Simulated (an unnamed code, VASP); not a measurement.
**MgH: VASP beside the unnamed code**

File INCAR:

```
SYSTEM = MgH
PREC = Accurate ; ENCUT = 600
EDIFF = 1E-6 ; ISMEAR = 0
SIGMA = 0.1 ; LREAL = .FALSE.
LASPH = .TRUE. ; NELM = 60
ALGO = Normal ; ISIF = 3
LWAVE = .FALSE. ; LCHARG = .FALSE.
GGA = PE ; IBRION = 2
NSW = 90 ; EDIFFG = -0.04
```

File KPOINTS:

```
regular mesh
0
G
  4 4 4
  0 0 0
```

The input POSCAR:

```
MgH
1.0
    3.9142846100      0.0000000000      0.0000000000
    0.0000000000      3.9142846100      0.0000000000
    0.0000000000      0.0000000000      5.5356343800
Mg H
2 2
Direct
    0.0000000000      0.5000000000      0.0000000000
    0.5000000000      0.0000000000      0.5000000000
    0.5000000000      0.5000000000      0.2500000000
    0.5000000000      0.5000000000      0.7500000000
```

Input for the unnamed code:

```yaml
crystal:
  lattice:
    - [3.91428461, 0.0, 0.0]
    - [0.0, 3.91428461, 0.0]
    - [0.0, 0.0, 5.53563438]
  atoms:
    - { symbol: Mg, position: [0.0, 0.5, 0.0] }
    - { symbol: Mg, position: [0.5, 0.0, 0.5] }
    - { symbol: H, position: [0.5, 0.5, 0.25] }
    - { symbol: H, position: [0.5, 0.5, 0.75] }
basis:
  ecutwfc: 420
kpoints:
  mp_grid: { grid: [4, 4, 4] }
hamiltonian:
  xc: pbe
scf:
  occupations: { method: gaussian, width: 0.1 }
  lower_state_search: "off"
output:
  forces: true
  stress: true
  eigenvalues: true
relax:
  adjacent_minimum: "off"
  f_tol: 0.04
  max_steps: 70
  cell: { stress_tol: 0.4 }
```

Change from the starting cell: ordered vacancies on the anion sites of fluorite (P4_2/mmc, No. 131).

Alike in both runs: task relaxation of cell and atoms; functional PBE; k mesh 4 × 4 × 4; occupations gaussian, width 0.1 eV; no spin polarisation.

|  | VASP | unnamed code |
| --- | --- | --- |
| version | VASP 6.6.1 | unnamed code |
| potentials or method | VASP PAW PBE potentials, release 64 (Mg, H) | scalar-relativistic, plane waves, PAW |
| plane-wave cutoff (eV) | 600 | 420 |
| valence electrons in the cell | 6 | 22 |

The unnamed code gave:

- gap on the k mesh at the Fermi level, each at its own relaxed structure (eV): none
- relaxed volume (Å³/atom): 12.78
- relaxed length of the cell vector where the two differ most in proportion (Å): 3.392

Question: What did VASP give for the same quantities?

Answer: gap on the k mesh at the Fermi level, each at its own relaxed structure (eV): none; relaxed volume (Å³/atom): 12.72; relaxed length of the cell vector where the two differ most in proportion (Å): 3.379.

A gap of «none» marks a metal or a gap that the smearing closes. VASP's potentials hold 6 valence electrons a cell and the unnamed code's 22, so a difference there can come from the potentials and not from the codes.

The k mesh is coarse, so the values compare programs but aren't converged. Noted on VASP's run: the volume moved by over 15 %.

Run times:

- unnamed code: 11 s of wall time on 1 thread of an Arm Neoverse V1, started by `dft run input.yaml --threads 1 --pin off --max-ram 2048MiB --backend cpu --events-out ev --progress --plain --runs-dir out`.

Each run was timed once on a host shared with other jobs, which can slow it. The unnamed code's time covers its whole relaxation, of 8 steps. The unnamed code was a development build. These times show the scale of the cost.
